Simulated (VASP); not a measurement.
# Cr in VASP: further runs

Cr is run at these levels: PBE; tasks: single point.

All numbers are computed with VASP 6.6.1; they aren't measurements. Logs are shortened: lines on timing, memory, paths and dates and some standing lists are left out, and cuts for length are marked.

### Step 1. The cell of the first run

The structure is orthorhombic, space group Fddd (No. 70). The conventional cell has a = 2.389 Å, b = 4.898 Å, c = 8.047 Å, α = 90.00°, β = 90.00°, γ = 90.00°. Within 3.2 Å of Cr (site symmetry 222) lie 14 Cr at 2.39 to 2.96 Å.

### Step 2. Single point, PBE

File INCAR:

```
SYSTEM = Cr
  PREC = Accurate
  ENCUT = 500
  EDIFF = 1E-6
  ISMEAR = -1
  SIGMA = 0.1
  LREAL = .FALSE.
  LASPH = .TRUE.
  NELM = 120
  ALGO = Normal
  ISIF = 2
  LWAVE = .FALSE.
  LCHARG = .TRUE.
  GGA = PE
  LELF = .TRUE.
  LVHAR = .TRUE.
  NBANDS = 19
  GGA_COMPAT = .FALSE.
```

File KPOINTS:

```
Automatic mesh
0
G
  25 25 13
  0 0 0
```

File POSCAR:

```
Cr
1.0
   -1.7318078585      1.7317912427      1.1947175408
    1.7317912427     -1.7318078585      1.1947175408
    2.8449902739      2.8449902739     -1.1947479727
Cr
2
Direct
    0.9999949424      0.0000050576      1.0000000000
    0.7500050576      0.2499949424      0.5000000000
```

Potentials or basis: VASP PAW PBE potentials, release 64 (Cr_pv).

Run with:

```bash
$ cat potpaw_PBE.64/Cr_pv/POTCAR > POTCAR
$ mpirun -np 1 vasp_std > vasp.out
```

OUTCAR:

```text
SYSTEM = Cr
   PREC = Accurate
   ENCUT = 500
   EDIFF = 1E-6
   ISMEAR = -1
   LREAL = .FALSE.
   LASPH = .TRUE.
   NELM = 120
   ISIF = 2
   GGA = PE

 ion  position               nearest neighbor table
   1  1.000  0.000  0.000-   2 2.43   2 2.43   2 2.43   2 2.43   2 2.96   2 2.96   2 2.96   2 2.96

   2  0.750  0.250  0.500-   1 2.43   1 2.43   1 2.43   1 2.43   1 2.96   1 2.96   1 2.96   1 2.96

  Warning from LATTYP: Got some problem with cell dimensions!
  Tried to take original basis but could not verify dimensions!
  LATTYP: Found a base centered monoclinic cell.
 ALAT       =     2.3894350817
 B/A-ratio  =     2.0499694095
 C/A-ratio  =     1.7564930158
 COS(beta)  =    -0.2846414419

  Lattice vectors:

 A1 = (   1.7318078585,  -1.7317912427,  -1.1947175408)
 A2 = (  -1.7317912427,   1.7318078585,  -1.1947175408)
 A3 = (   2.8449736581,   2.8449736581,   1.1946871089)

Analysis of symmetry for initial positions (statically):
=====================================================================
 Subroutine PRICEL returns:
 Original cell was already a primitive cell.

 Routine SETGRP: Setting up the symmetry group for a
 base centered monoclinic supercell.

 Subroutine GETGRP returns: Found  4 space group operations
 (whereof  2 operations were pure point group operations)
 out of a pool of  4 trial point group operations.

The static configuration has the point symmetry C_2 .
 The point group associated with its full space group is C_2h.

Analysis of symmetry for dynamics (positions and initial velocities):
=====================================================================
 Subroutine PRICEL returns:
 Original cell was already a primitive cell.

 Routine SETGRP: Setting up the symmetry group for a
 base centered monoclinic supercell.

 Subroutine GETGRP returns: Found  4 space group operations
 (whereof  2 operations were pure point group operations)
 out of a pool of  4 trial point group operations.

The dynamic configuration has the point symmetry C_2 .
 The point group associated with its full space group is C_2h.

 Subroutine INISYM returns: Found  4 space group operations
 (whereof  2 operations are pure point group operations),
 and found     1 'primitive' translations

----------------------------------------------------------------------------------------

                                     Primitive cell

[... 79 lines left out ...]
   NGXF,Y,Z  is equivalent  to a cutoff of  24.40, 24.40, 25.35 a.u.
 SYSTEM =  Cr
   PREC   = accura    normal or accurate (medium, high low for compatibility)
   ISTART =      0    job   : 0-new  1-cont  2-samecut
   ICHARG =      2    charge: 1-file 2-atom 10-const
   ISPIN  =      1    spin polarized calculation?
   LNONCOLLINEAR =      F non collinear calculations
   LSORBIT =      F    spin-orbit coupling
   LASPH  =      T    aspherical Exc in radial PAW
   ENCUT  =  500.0 eV  36.75 Ry    6.06 a.u.   4.97  4.97  7.65*2*pi/ulx,y,z
   NELM   =    120;   NELMIN=  2; NELMDL= -5     # of ELM steps
   EDIFF  = 0.1E-05   stopping-criterion for ELM
   LREAL  =      F    real-space projection
   EDIFFG = 0.1E-04   stopping-criterion for IOM
   NSW    =      0    number of steps for IOM
   IBRION =     -1    ionic relax: 0-MD 1-quasi-New 2-CG
   NFREE  =      0    steps in history (QN), initial steepest desc. (CG)
   ISIF   =      2    stress and relaxation
   ISYM   =      2    0-nonsym 1-usesym 2-fastsym
   POTIM  = 0.5000    time-step for ionic-motion
   TEBEG  =    0.0;   TEEND  =   0.0 temperature during run
   PSTRESS=    0.0 pullay stress
   NELECT =      24.0000    total number of electrons
   NUPDOWN=      -1.0000    fix difference up-down
   EMIN   =  10.00;   EMAX   =-10.00  energy-range for DOS
   EFERMI =   0.00;   METHOD = LEGACY
   ISMEAR =    -1;   SIGMA  =   0.10  broadening in eV -4-tet -1-fermi 0-gaus
   EFERMI_NEDOS =   21; number of points for ismear=-14 and -15
   IALGO  =     38    algorithm
   IMIX   =      4    mixing-type and parameters
     AMIX     =   0.40;   BMIX     =  1.00
     AMIX_MAG =   1.60;   BMIX_MAG =  1.00
  volume/ion in A,a.u.               =      11.77        79.45
  Fermi-wavevector in a.u.,A,eV,Ry     =   1.647572  3.113460 36.932935  2.714494
  Thomas-Fermi vector in A             =   2.737008
   LORBIT       =      0    0 simple, 1 ext, 2 COOP (PROOUT), +10 PAW based schemes
   GGA     = PE    functional components
   LHFCALC =     F    Hartree Fock is set to
   AEXX    =    0.0000 exact exchange contribution
   IVDW    =     0    specifies the selected vdW correction
   LEPSILON=     F    determine dielectric tensor
   LRPA    =     F    only Hartree local field effects (RPA)
 non-spin polarized calculation
  energy-cutoff  :      500.00
  volume of cell :       23.55
 maximum number of plane-waves:       619
   NGX =  9   NGY =  9   NGZ = 15

 number of electron      24.0000003 magnetization

 Free energy of the ion-electron system (eV)
  ---------------------------------------------------
  ext. energy  EPLUGINS =         0.00000000
  ---------------------------------------------------
  free energy    TOTEN  =       -18.67363311 eV

  energy without entropy =      -18.61445071  energy(sigma->0) =      -18.64404191

 E-fermi :  10.5630     XC(G=0): -13.5424

 val. band max:       10.5628701358   @ k =   0.1600   0.1200   0.1538
 cond. band min:      10.5632110278   @ k =  -0.1600  -0.2000   0.1538
 fundamental gap:      0.0003408920
 Fermi energy:        10.5630238650

 k-point     1 :       0.0000    0.0000    0.0000
  band No.  band energies     occupation
      1     -32.8741      2.00000
      2     -32.3034      2.00000
      3     -32.0467      2.00000
      4     -31.9484      2.00000
      5     -31.9436      2.00000
      6     -31.8737      2.00000
[... 505 lines left out ...]
      6     -31.9660      2.00000
[... 11 lines left out ...]
     18      17.2456      0.00000
     19      17.9192      0.00000

 [... further k-points ...]
[... 5 lines left out ...]
  --------------------------------------------------------------------------------------
  -------------------------------------------------------------------------------------
  Total       -0.0920366     -0.0920366     -0.0747529     -0.0069708     -0.0000036     -0.0000036
  in kB       -6.2628039     -6.2628039     -5.0867030     -0.4743429     -0.0002443     -0.0002431
  external PRESSURE =      -5.8707703 kB  Pullay stress =       0.0000000 kB

 VOLUME and BASIS-vectors are now :
 -----------------------------------------------------------------------------
  energy-cutoff  :      500.00
  volume of cell :       23.55
      direct lattice vectors                 reciprocal lattice vectors
    -1.731807859  1.731791243  1.194717541    -0.056482251  0.232234766  0.418510186
     1.731791243 -1.731807859  1.194717541     0.232234766 -0.056482251  0.418510186
     2.844990274  2.844990274 -1.194747973     0.175748038  0.175748038  0.000002444

 POSITION                                       TOTAL-FORCE (eV/Angst)
 -----------------------------------------------------------------------------------
     -1.73179      1.73177      1.19472        -0.000061      0.000061      0.000000
      0.55657      2.28840      0.59734         0.000061     -0.000061     -0.000000
 -----------------------------------------------------------------------------------
    total drift:                                0.000000      0.000000     -0.000000

  FREE ENERGIE OF THE ION-ELECTRON SYSTEM (eV)
  ---------------------------------------------------
  free  energy   TOTEN  =       -18.6736331091 eV

  energy  without entropy=      -18.6144507059  energy(sigma->0) =      -18.64404191
```

stdout:

```text
POSCAR found type information on POSCAR Cr
 POSCAR found :  1 types and       2 ions
 scaLAPACK will be used
 LDA part: xc-table for (Slater+PW92), standard interpolation
 POSCAR, INCAR and KPOINTS ok, starting setup
 FFT: planning ... GRIDC
 FFT: planning ... GRID_SOFT
 FFT: planning ... GRID
 WAVECAR not read
 entering main loop
```

It took 16 min on 1 thread of Oxide Virtual Turin-like, shared host; peak memory 0.72 GiB.

Results:

```
Free energy            : -18.6736 eV
Pressure               : -0.6 GPa
Band gap on the k mesh : zero (bands 12 and 13 overlap by 0.92 eV)
```

Stress tensor (GPa, compression positive):
```
-0.63 -0.05  0.00
-0.05 -0.63  0.00
 0.00  0.00 -0.51
```

Levels at points of the mesh, in eV from the Fermi level:
```csv
k point,band 8,band 9,band 10,band 11,band 12,band 13,band 14,band 15,band 16,band 17
"(0.00, 0.00, 0.00)",-4.08,-1.71,-1.51,-0.74,0.43,0.74,0.74,1.41,1.53,1.57
```

Caveat: the run has no spin polarisation. Spin polarisation is off, so any magnetic state and its effect on volume and gap are missing.

### Step 3. Single point, PBE, collinear spin, ferromagnetic start (12.71 Å³/atom)

This run uses another cell than the first one, of 12.71 Å³/atom.

File INCAR:

```
SYSTEM = Cr
ALGO = Normal ; EDIFF = 1E-6
ENCUT = 500 ; GGA = PE
GGA_COMPAT = .FALSE. ; ISIF = 2
ISMEAR = -1 ; ISPIN = 2
LASPH = .TRUE. ; LCHARG = .FALSE.
LMAXMIX = 4 ; LORBIT = 11
LREAL = .FALSE. ; LWAVE = .FALSE.
MAGMOM = 1.5 1.5 ; NBANDS = 23
NELM = 200 ; PREC = Accurate
SIGMA = 0.05
```

File KPOINTS:

```
k-points
0
G
  17 17 9
  0 0 0
```

File POSCAR:

```
Cr
1.0
   -1.7776163437      1.7775190750      1.2256184699
    1.7775190750     -1.7776163437      1.2256184699
    2.9168547134      2.9168547134     -1.2257966178
Cr
2
Direct
    0.9999703313      0.0000296687      0.0000000000
    0.7500296687      0.2499703313      0.5000000000
```

Potentials or basis: VASP PAW PBE potentials, release 64 (Cr_pv).

Run with:

```bash
$ cat potpaw_PBE.64/Cr_pv/POTCAR > POTCAR
$ mpirun -np 1 vasp_std > vasp.out
```

OUTCAR:

```text
SYSTEM = Cr
   EDIFF = 1E-6
   ENCUT = 500
   GGA = PE
   ISIF = 2
   ISMEAR = -1
   ISPIN = 2
   LASPH = .TRUE.
   LORBIT = 11
   LREAL = .FALSE.
   NELM = 200
   PREC = Accurate

 ion  position               nearest neighbor table
   1  1.000  0.000  0.000-   2 2.49   2 2.49   2 2.49   2 2.49   2 3.04   2 3.04   2 3.04   2 3.04

   2  0.750  0.250  0.500-   1 2.49   1 2.49   1 2.49   1 2.49   1 3.04   1 3.04   1 3.04   1 3.04

  Warning from LATTYP: Got some problem with cell dimensions!
  Tried to take original basis but could not verify dimensions!
  LATTYP: Found a base centered monoclinic cell.
 ALAT       =     2.4512369437
 B/A-ratio  =     2.0510953615
 C/A-ratio  =     1.7554802121
 COS(beta)  =    -0.2847271552

  Lattice vectors:

 A1 = (   1.7776163437,  -1.7775190750,  -1.2256184699)
 A2 = (  -1.7775190750,   1.7776163437,  -1.2256184699)
 A3 = (   2.9167574447,   2.9167574447,   1.2254403220)

Analysis of symmetry for initial positions (statically):
=====================================================================
 Subroutine PRICEL returns:
 Original cell was already a primitive cell.

 Routine SETGRP: Setting up the symmetry group for a
 base centered monoclinic supercell.
[... 825 lines left out ...]
      2     -33.3883      1.00000
      3     -33.1833      1.00000
      4     -33.0990      1.00000
      5     -33.0949      1.00000
      6     -33.0283      1.00000
[... 613 lines left out ...]
     22      24.2083      0.00000
     23      29.5644      0.00000

 [... further k-points ...]
[... 5 lines left out ...]
  --------------------------------------------------------------------------------------
  -------------------------------------------------------------------------------------
  Total       -2.6337132     -2.6337132     -2.5949022     -0.0885385      0.0012698      0.0012698
  in kB     -166.0084021   -166.0084021   -163.5620643     -5.5807656      0.0800406      0.0800382
  external PRESSURE =    -165.1929562 kB  Pullay stress =       0.0000000 kB

 VOLUME and BASIS-vectors are now :
 -----------------------------------------------------------------------------
  energy-cutoff  :      500.00
  volume of cell :       25.42
      direct lattice vectors                 reciprocal lattice vectors
    -1.777616344  1.777519075  1.225618470    -0.054918971  0.226364266  0.407964102
     1.777519075 -1.777616344  1.225618470     0.226364266 -0.054918971  0.407964102
     2.916854713  2.916854713 -1.225796618     0.171420378  0.171420378  0.000013604

 POSITION                                       TOTAL-FORCE (eV/Angst)
 -----------------------------------------------------------------------------------
     -1.77751      1.77741      1.22562        -0.000453      0.000453     -0.000000
      0.56949      2.34727      0.61272         0.000453     -0.000453      0.000000
 -----------------------------------------------------------------------------------
    total drift:                               -0.000000      0.000000     -0.000000

  FREE ENERGIE OF THE ION-ELECTRON SYSTEM (eV)
  ---------------------------------------------------
  free  energy   TOTEN  =       -18.5473314982 eV

  energy  without entropy=      -18.5326835067  energy(sigma->0) =      -18.54000750

 total charge

# of ion       s       p       d       tot
------------------------------------------
    1        0.413   6.343   4.145  10.901
    2        0.413   6.343   4.145  10.901
--------------------------------------------------
tot          0.826  12.686   8.289  21.802

 magnetization (x)

# of ion       s       p       d       tot
------------------------------------------
    1        0.000   0.000   0.000   0.000
    2        0.000   0.000   0.000   0.000
--------------------------------------------------
tot          0.000   0.000   0.000   0.000
```

OSZICAR:

```text
N       E                     dE             d eps       ncg     rms          rms(c)
DAV:   1     0.240820340823E+03    0.24082E+03   -0.12649E+04 63796   0.120E+03
DAV:   2    -0.132409649277E+02   -0.25406E+03   -0.24491E+03 64729   0.372E+02
DAV:   3    -0.211015323975E+02   -0.78606E+01   -0.78015E+01 78673   0.775E+01
DAV:   4    -0.211746618775E+02   -0.73129E-01   -0.73046E-01 73171   0.749E+00
DAV:   5    -0.211756535656E+02   -0.99169E-03   -0.99127E-03 67467   0.834E-01    0.188E+01
DAV:   6    -0.185371856647E+02    0.26385E+01   -0.11367E+01 69622   0.373E+01    0.412E+00
DAV:   7    -0.185625313697E+02   -0.25346E-01   -0.34265E-01 70441   0.527E+00    0.220E+00
DAV:   8    -0.185547435541E+02    0.77878E-02   -0.58173E-03 72730   0.719E-01    0.114E+00
DAV:   9    -0.185469145548E+02    0.78290E-02   -0.34980E-03 71925   0.576E-01    0.237E-01
DAV:  10    -0.185472987608E+02   -0.38421E-03   -0.10736E-03 67095   0.308E-01    0.824E-02
DAV:  11    -0.185473312593E+02   -0.32499E-04   -0.35032E-05 73122   0.617E-02    0.271E-02
DAV:  12    -0.185473314982E+02   -0.23885E-06   -0.75224E-06 70728   0.258E-02
   1 F= -.18547331E+02 E0= -.18540008E+02  d E =-.146480E-01  mag=    -0.0001
```

stdout:

```text
POSCAR found type information on POSCAR Cr
 POSCAR found :  1 types and       2 ions
 scaLAPACK will be used
 LDA part: xc-table for (Slater+PW92), standard interpolation
 POSCAR, INCAR and KPOINTS ok, starting setup
 FFT: planning ... GRIDC
 FFT: planning ... GRID_SOFT
 FFT: planning ... GRID
 WAVECAR not read
 entering main loop
```

Run time: 10 min. Hardware: 1 thread of Oxide Virtual Turin-like, shared host; peak memory 0.52 GiB.

What came out:

```
Free energy                                           : -18.5473 eV
Pressure                                              : -16.5 GPa
Band gap on the k mesh                                : zero (filled and empty bands overlap)
Net moment                                            : 0.00 μB per cell
Valence electrons inside the program's atomic spheres : Cr 10.90
```

Stress tensor (GPa, compression positive):
```
-16.60  -0.56   0.01
 -0.56 -16.60   0.01
  0.01   0.01 -16.36
```

Levels at points of the mesh, in eV from the Fermi level:
Spin up:
| k point | band 8 | band 9 | band 10 | band 11 | band 12 | band 13 | band 14 | band 15 | band 16 | band 17 |
| --- | --- | --- | --- | --- | --- | --- | --- | --- | --- | --- |
| (0.00, 0.00, 0.00) | -3.71 | -1.53 | -1.34 | -0.65 | 0.43 | 0.70 | 0.71 | 1.27 | 1.41 | 1.44 |
Spin down:
```
           k point  band 10  band 11  band 12  band 13  band 14  band 15
(0.00, 0.00, 0.00)    -1.34    -0.65     0.43     0.70     0.71     1.27
```

Caveat: the cell stands under tension; an empty level that is flat over the whole mesh can mark a ghost state of the potentials, or a narrow d or f band; the moments typed at the start vanished in this run.
